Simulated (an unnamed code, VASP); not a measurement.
# SiO2: VASP beside the unnamed code

```
Si O
1.0
     4.05963    0.00000    0.00000
     0.00000    4.05963    0.00000
     0.00000    0.00000    2.71424
Si O
2 4
Direct
  0.00000 0.00000 0.00000
  0.50000 0.50000 0.50000
  0.30369 0.30369 0.00000
  0.19631 0.80369 0.50000
  0.80369 0.19631 0.50000
  0.69631 0.69631 0.00000
```

Change from the starting cell: epitaxial_xy strain -3.0%.

Alike in both runs: task single point; functional HSE06; k mesh 4 × 4 × 6; no spin polarisation.

|  | VASP | unnamed code |
| --- | --- | --- |
| version | VASP 6.6.1 | unnamed code |
| potentials or method | VASP PAW PBE potentials, release 64 (Si, O) | plane waves, PAW |
| plane-wave cutoff (eV) | 520 | 420 |
| occupations | gaussian, width 0.01 eV | fixed |
| valence electrons in the cell | 32 | 32 |

VASP gave:

* gap on the k mesh at the Fermi level (eV): 8.23
* pressure (GPa): 11.2
* traceless stress, the component that is largest in VASP (GPa): -13.62
* rms of the force components (eV/Å): 0.023

What did the unnamed code give for the same quantities?

gap on the k mesh at the Fermi level (eV): 8.24; pressure (GPa): 11.2; traceless stress, the component that is largest in VASP (GPa): -13.85; rms of the force components (eV/Å): 0.024.

Atom by atom the forces differ by 0.001 eV/Å (rms over components). The unnamed code's warnings: stress exchange threshold loose, stress scf threshold loose.

Cost of the runs:

- unnamed code: 78 s of wall time on 1 NVIDIA H100 GPU, with 2 threads of an AMD EPYC 7R13 (Zen 3).

Each time is that of a single run on a host shared with other jobs, which can slow it. A time includes anything else that the run computed. The unnamed code was a development build. These times show the scale of the cost.
